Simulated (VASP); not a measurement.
# CoO (I4/mmm) in VASP: notebook, part 2 of 2

VASP 6.6.1. Earlier steps stand in the parts before.

### 6 Single point, LDA, collinear spin, ferromagnetic start

This run uses another cell than the first one, of 9.78 Å³/atom.

The input, INCAR:

```
  PREC = Accurate
  ENCUT = 600
  EDIFF = 1E-6
  ISMEAR = 1
  SIGMA = 0.15
  LREAL = False
  LASPH = True
  NELM = 200
  ALGO = Normal
  ISIF = 2
  LWAVE = False
  LCHARG = True
  ISPIN = 2
  MAGMOM = 2.5 0
  LORBIT = 11
  LMAXMIX = 4
  GGA = CA
  LELF = True
  LVHAR = True
  NBANDS = 18
  GGA_COMPAT = False
```

The input, KPOINTS:

```
Automatic mesh
0
Gamma
  11 11 11
```

The input, POSCAR:

```
CoO
1.0
   -1.5179870460      1.5179870460      2.1212036915
    1.5179870460     -1.5179870460      2.1212036915
    1.5179870460      1.5179870460     -2.1212036915
Co O
1 1
Direct
    0.0000000000      0.0000000000      0.0000000000
    0.5000000000      0.5000000000      0.0000000000
```

Potentials or basis: VASP PAW LDA potentials, release 64 (Co, O).

Run with:

```sh
cat potpaw_LDA.64/Co/POTCAR potpaw_LDA.64/O/POTCAR > POTCAR
mpirun -np 1 vasp_std > vasp.out
```

OUTCAR:

```text
PREC = Accurate
   ENCUT = 600
   EDIFF = 1E-6
   ISMEAR = 1
   LREAL = False
   LASPH = True
   NELM = 200
   ISIF = 2
   ISPIN = 2
   LORBIT = 11
   GGA = CA

 ion  position               nearest neighbor table
   1  0.000  0.000  0.000-   2 2.12   2 2.12   2 2.15   2 2.15   2 2.15   2 2.15
   2  0.500  0.500  0.000-   1 2.12   1 2.12   1 2.15   1 2.15   1 2.15   1 2.15

  LATTYP: Found a body centered tetragonal cell.
 ALAT       =     3.0359740920
 C/A-ratio  =     1.3973793104

  Lattice vectors:

 A1 = (  -1.5179870460,   1.5179870460,   2.1212036915)
 A2 = (   1.5179870460,  -1.5179870460,   2.1212036915)
 A3 = (   1.5179870460,   1.5179870460,  -2.1212036915)

Analysis of symmetry for initial positions (statically):
=====================================================================
 Subroutine PRICEL returns:
 Original cell was already a primitive cell.

 Routine SETGRP: Setting up the symmetry group for a
 body centered tetragonal supercell.

 Subroutine GETGRP returns: Found 16 space group operations
 (whereof 16 operations were pure point group operations)
 out of a pool of 16 trial point group operations.

The static configuration has the point symmetry D_4h.

Analysis of symmetry for dynamics (positions and initial velocities):
=====================================================================
 Subroutine PRICEL returns:
 Original cell was already a primitive cell.

 Routine SETGRP: Setting up the symmetry group for a
 body centered tetragonal supercell.

 Subroutine GETGRP returns: Found 16 space group operations
 (whereof 16 operations were pure point group operations)
 out of a pool of 16 trial point group operations.

The dynamic configuration has the point symmetry D_4h.

Analysis of structural, dynamic, and magnetic symmetry:
=====================================================================
 Subroutine PRICEL returns:
 Original cell was already a primitive cell.

 Routine SETGRP: Setting up the symmetry group for a
 body centered tetragonal supercell.
[... 147 lines left out ...]
  ext. energy  EPLUGINS =         0.00000000
  ---------------------------------------------------
  free energy    TOTEN  =       -14.61502191 eV

  energy without entropy =      -14.61560531  energy(sigma->0) =      -14.61521638

 E-fermi :   7.4678     XC(G=0): -12.8208

 val. band max:        7.4657809431   @ k =   0.4545   0.2727  -0.0000
 cond. band min:       7.4717192021   @ k =  -0.1818   0.2727   0.1818
 fundamental gap:      0.0059382589
 Fermi energy:         7.4677712673

 spin component 1

 k-point     1 :       0.0000    0.0000    0.0000
  band No.  band energies     occupation
      1     -12.4853      1.00000
      2       4.2076      1.00000
      3       4.2454      1.00000
      4       4.2454      1.00000
      5       4.4663      1.00000
      6       4.4663      1.00000
[... 493 lines left out ...]
     17      32.8244      0.00000
     18      32.8369      0.00000

 [... further k-points ...]

 spin component 2

 k-point     1 :       0.0000    0.0000    0.0000
  band No.  band energies     occupation
      1     -11.9740      1.00000
      2       4.7725      1.00000
      3       4.8249      1.00000
      4       4.8249      1.00000
      5       6.3791      1.00000
      6       6.3791      1.00000
[... 493 lines left out ...]
     17      33.5515      0.00000
     18      33.5749      0.00000

 [... further k-points ...]

------------------------ aborting loop because EDIFF is reached ----------------------------------------

  FORCE on cell =-STRESS in cart. coord.  units (eV):
  Direction    XX          YY          ZZ          XY          YZ          ZX
  --------------------------------------------------------------------------------------
  -------------------------------------------------------------------------------------
  Total       -2.6441703     -2.6441703     -2.6963499      0.0000000      0.0000000      0.0000000
  in kB     -216.6813378   -216.6813378   -220.9572866      0.0000000      0.0000000      0.0000000
  external PRESSURE =    -218.1066541 kB  Pullay stress =       0.0000000 kB

 VOLUME and BASIS-vectors are now :
 -----------------------------------------------------------------------------
  energy-cutoff  :      600.00
  volume of cell :       19.55
      direct lattice vectors                 reciprocal lattice vectors
    -1.517987046  1.517987046  2.121203691     0.000000000  0.329383575  0.235715222
     1.517987046 -1.517987046  2.121203691     0.329383575  0.000000000  0.235715222
     1.517987046  1.517987046 -2.121203691     0.329383575  0.329383575  0.000000000

 POSITION                                       TOTAL-FORCE (eV/Angst)
 -----------------------------------------------------------------------------------
      0.00000      0.00000      0.00000         0.000000      0.000000     -0.000000
      0.00000      0.00000      2.12120        -0.000000     -0.000000      0.000000
 -----------------------------------------------------------------------------------
    total drift:                               -0.000000      0.000000     -0.000000

  FREE ENERGIE OF THE ION-ELECTRON SYSTEM (eV)
  ---------------------------------------------------
  free  energy   TOTEN  =       -14.6150219129 eV

  energy  without entropy=      -14.6156053050  energy(sigma->0) =      -14.61521638

 total charge

# of ion       s       p       d       tot
------------------------------------------
    1        0.294   0.351   7.172   7.817
    2        1.542   3.378   0.000   4.921
--------------------------------------------------
tot          1.836   3.730   7.172  12.737

 magnetization (x)

# of ion       s       p       d       tot
------------------------------------------
    1        0.019   0.017   2.417   2.453
    2        0.028   0.281   0.000   0.309
--------------------------------------------------
tot          0.047   0.298   2.417   2.762
```

OSZICAR:

```text
N       E                     dE             d eps       ncg     rms          rms(c)
DAV:   1     0.839039991862E+02    0.83904E+02   -0.72369E+03  9456   0.107E+03
DAV:   2    -0.115796805628E+02   -0.95484E+02   -0.81960E+02  9656   0.237E+02
DAV:   3    -0.171862893176E+02   -0.56066E+01   -0.54091E+01 10466   0.605E+01
DAV:   4    -0.172471950595E+02   -0.60906E-01   -0.60847E-01 11090   0.599E+00
DAV:   5    -0.172485679828E+02   -0.13729E-02   -0.13727E-02 11266   0.911E-01    0.157E+01
DAV:   6    -0.163421810833E+02    0.90639E+00   -0.18335E+01 11530   0.626E+01    0.221E+01
DAV:   7    -0.147685051760E+02    0.15737E+01   -0.94717E+00 11462   0.515E+01    0.778E+00
DAV:   8    -0.146375342525E+02    0.13097E+00   -0.44681E-01 12662   0.931E+00    0.408E+00
DAV:   9    -0.146305030573E+02    0.70312E-02   -0.21902E-01 13742   0.743E+00    0.233E+00
DAV:  10    -0.146188097084E+02    0.11693E-01   -0.44688E-02 13470   0.356E+00    0.920E-01
DAV:  11    -0.146153313452E+02    0.34784E-02   -0.30265E-02 12924   0.270E+00    0.311E-01
DAV:  12    -0.146150616414E+02    0.26970E-03   -0.28409E-03 12668   0.600E-01    0.721E-02
DAV:  13    -0.146150420170E+02    0.19624E-04   -0.11116E-04 10362   0.921E-02    0.576E-02
DAV:  14    -0.146150320444E+02    0.99726E-05   -0.15934E-05 11154   0.367E-02    0.334E-02
DAV:  15    -0.146150242989E+02    0.77455E-05   -0.37607E-05 12934   0.635E-02    0.179E-02
DAV:  16    -0.146150223031E+02    0.19958E-05   -0.53024E-06  9778   0.206E-02    0.824E-03
DAV:  17    -0.146150219129E+02    0.39016E-06   -0.24820E-06  5086   0.114E-02
   1 F= -.14615022E+02 E0= -.14615216E+02  d E =0.583392E-03  mag=     2.8249
```

stdout:

```text
POSCAR found type information on POSCAR CoO
 POSCAR found :  2 types and       2 ions
 scaLAPACK will be used
 LDA part: xc-table for (Slater(with rela. corr.)+CA(PZ))
 , standard interpolation
 POSCAR, INCAR and KPOINTS ok, starting setup
 FFT: planning ... GRIDC
 FFT: planning ... GRID_SOFT
 FFT: planning ... GRID
 WAVECAR not read
 entering main loop
```

Wall time 2.4 min (1 thread of Intel Xeon 8259CL, shared host); peak memory 0.2 GiB.

What came out:

```
Free energy                                           : -14.6150 eV
Pressure                                              : -21.8 GPa
Net moment                                            : 2.82 μB per cell
Site moments                                          : Co +2.45; O +0.31 μB
Valence electrons inside the program's atomic spheres : Co 7.82; O 4.92
```

Caveat: the cell stands under tension; a cell with one magnetic atom can't hold antiferromagnetic order, which such compounds often take; semilocal functionals often make such compounds metallic where correlation or magnetic order opens a gap, which also shifts bond lengths. With open d or f shells a metallic result of LDA can be an artefact of self-interaction; +U or a hybrid may open a gap.

### 7 The runs side by side

| cell | gap on the mesh (eV) | pressure (GPa) | moment (μB) |
| --- | --- | --- | --- |
| a = 2.937 Å, angles 119.6, 119.6, 90.7°, 2 atoms | none | -13.5 | 2.29 |
| a = 2.958 Å, angles 119.6, 119.6, 90.7°, 2 atoms | none | -16.6 | 2.37 |
| a = 2.978 Å, angles 119.6, 119.6, 90.7°, 2 atoms | none | -18.2 | 2.55 |
| a = 2.998 Å, angles 119.6, 119.6, 90.7°, 2 atoms | none | -19.5 | 2.74 |
| a = 3.018 Å, angles 119.6, 119.6, 90.7°, 2 atoms | none | -21.8 | 2.82 |

Alike in all rows: task single point; level LDA; potentials or basis VASP PAW LDA potentials, release 64 (Co, O); spin collinear, ferromagnetic start; k mesh 11 × 11 × 11; cutoff (eV) 600; smearing methfessel-paxton 0.15 eV.

Caveats: the cell stands under tension; a cell with one magnetic atom can't hold antiferromagnetic order, which such compounds often take; semilocal functionals often make such compounds metallic where correlation or magnetic order opens a gap, which also shifts bond lengths.

Total energies depend on the potentials used, so only differences within one code and one set of settings carry meaning.
